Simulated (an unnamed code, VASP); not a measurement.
One calculation of Si, two programs

```
Si
1.0
     3.91510    0.00000    0.00000
     0.00000    3.91510    0.00000
     0.00000    0.00000    3.90548
Si
3
Direct
  0.00000 0.50000 0.39895
  0.50000 0.00000 0.39895
  0.00000 0.00000 0.55834
```

Alike in both runs: task relaxation of cell and atoms; functional PBE; k mesh 4 × 4 × 4; occupations gaussian, width 0.1 eV; no spin polarisation.

```csv
,VASP,unnamed code
version,VASP 6.6.1,unnamed code
potentials or method,"VASP PAW PBE potentials, release 64 (Si), cutoff 600 eV","scalar-relativistic, plane waves, PAW"
valence electrons in the cell,12,12
```

```tsv
	VASP	unnamed code	unnamed code less VASP
gap on the k mesh at the Fermi level, each at its own relaxed structure (eV)	none	none	-
relaxed volume (Å³/atom)	16.52	16.60	+0.081
relaxed length of the cell vector where the two differ most in proportion (Å)	3.424	3.463	+0.0386
```

A gap of «none» marks a metal or a gap that the smearing closes.

The k mesh is coarse, so the values compare programs but aren't converged. Noted on VASP's run: the volume moved by over 15 %.

Time and hardware:

|  | VASP | unnamed code |
| --- | --- | --- |
| wall time | not given | 23 s |
| run on | 1 core | 1 thread |
| processor | Intel Xeon 8259CL | Intel Xeon at 2.5 GHz (Skylake/Cascade Lake) |
| launch command | `mpirun -np 1 vasp_std > vasp.out` | `dft run input.yaml --threads 1 --pin off --max-ram 2560MiB --backend cpu --events-out ev --progress --plain --runs-dir out` |

Each run was timed once on a shared host, so it is rough. The unnamed code's time covers its whole relaxation, of 8 steps. The unnamed code was a development build.
